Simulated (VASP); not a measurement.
A run of VASP 6.6.1 is set up as follows.

Contents of POSCAR:

```
CaO
1.0
    0.0000000000      2.4065000000      2.4065000000
    2.4065000000      0.0000000000      2.4065000000
    2.4065000000      2.4065000000      0.0000000000
Ca O
1 1
Direct
    0.0000000000      0.0000000000      0.0000000000
    0.5000000000      0.5000000000      0.5000000000
```

INCAR.step1

```
SYSTEM = CaO
ALGO = Normal
EDIFF = 1E-5
ENCUT = 520
GGA = PE
ISIF = 2
ISMEAR = 0
LASPH = .TRUE.
LREAL = .FALSE.
LWAVE = .TRUE.
NBANDS = 15
NELM = 100
PREC = Accurate
SIGMA = 0.1
```

Contents of INCAR.step2:

```
SYSTEM = CaO
ALGO = Normal
EDIFF = 1E-6
ENCUT = 520
GGA = PE
HFSCREEN = 0.2079
ISIF = 2
ISMEAR = 0
ISTART = 1
LASPH = .TRUE.
LCHARG = .TRUE.
LELF = .TRUE.
LHFCALC = .TRUE.
LREAL = .FALSE.
LVHAR = .TRUE.
LWAVE = .FALSE.
NBANDS = 15
NELM = 100
PREC = Accurate
PRECFOCK = Normal
SIGMA = 0.1
```

File KPOINTS:

```
k-points
0
G
  6 6 6
  0 0 0
```

Potentials or basis: VASP PAW PBE potentials, release 64 (Ca_sv, O).

The run is started by

```bash
$ cat potpaw_PBE.64/Ca_sv/POTCAR potpaw_PBE.64/O/POTCAR > POTCAR
$ cp INCAR.step1 INCAR
$ mpirun -np 1 vasp_std > vasp.out
$ cp INCAR.step2 INCAR
$ mpirun -np 1 vasp_std > vasp.out
```

Q: Estimate the band gap on the k mesh.

A: 5.30 eV (least direct gap 5.72 eV).

Q: Predict the pressure.

A: -0.3 GPa.

Caveat: the PAW data sets were made with another functional, which shifts forces and pressure a little. A k mesh can miss the band edges.

Cost: the HSE06 single point behind this (2 atoms in its input) took 34 min (wall time) on one MPI rank of Intel Xeon Platinum 8259CL (Skylake/Cascade Lake). The host was shared, so the time is rough.
